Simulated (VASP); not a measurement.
# AlRu: single point with PBEsol

AlRu:

```xyz
2
Lattice="2.9916 0.0000 0.0000 0.0000 2.9916 0.0000 0.0000 0.0000 2.9916" Properties=species:S:1:pos:R:3 pbc="T T T"
Al    0.0000    0.0000    0.0000
Ru    1.4958    1.4958    1.4958
```

```yaml
Program: VASP 6.6.1
Task: single point
Functional: PBEsol
Potentials_or_basis: VASP PAW PBE potentials, release 64 (Al, Ru_pv)
Cutoff: 500 eV
k_mesh: 12 × 12 × 12
Occupations: gaussian, width 0.05 eV
Spin: no spin polarisation
Dipole_correction: no
Further_INCAR_settings: ALGO = Normal; EDIFF = 1e-06; NBANDS = 16
```

| Quantity | Value |
| --- | --- |
| Pressure | -3.4 GPa |
| Band gap on the k mesh | zero (an odd number of electrons rules out a gap without spin polarisation) |

Levels at points of the mesh, in eV from the Fermi level:
| k point | band 7 | band 8 | band 9 | band 10 | band 11 | band 12 |
| --- | --- | --- | --- | --- | --- | --- |
| (0.00, 0.00, 0.00) | 0.19 | 0.19 | 0.19 | 6.08 | 6.08 | 6.08 |
| (0.50, 0.00, 0.00) | -1.59 | -1.59 | 0.45 | 2.29 | 7.46 | 11.00 |
| (0.50, 0.50, 0.00) | -1.36 | -1.16 | -1.16 | 1.54 | 5.28 | 6.28 |
| (0.50, 0.50, 0.50) | 1.63 | 1.63 | 2.61 | 4.11 | 4.11 | 4.11 |

Wall time 34 s on 1 thread of Intel(R) Xeon(R) Processor (Emerald Rapids), on a shared host, peak memory 0.16 GiB.

Caveat: the cell stands under tension; the PAW data sets were made with another functional, which shifts forces and pressure a little.
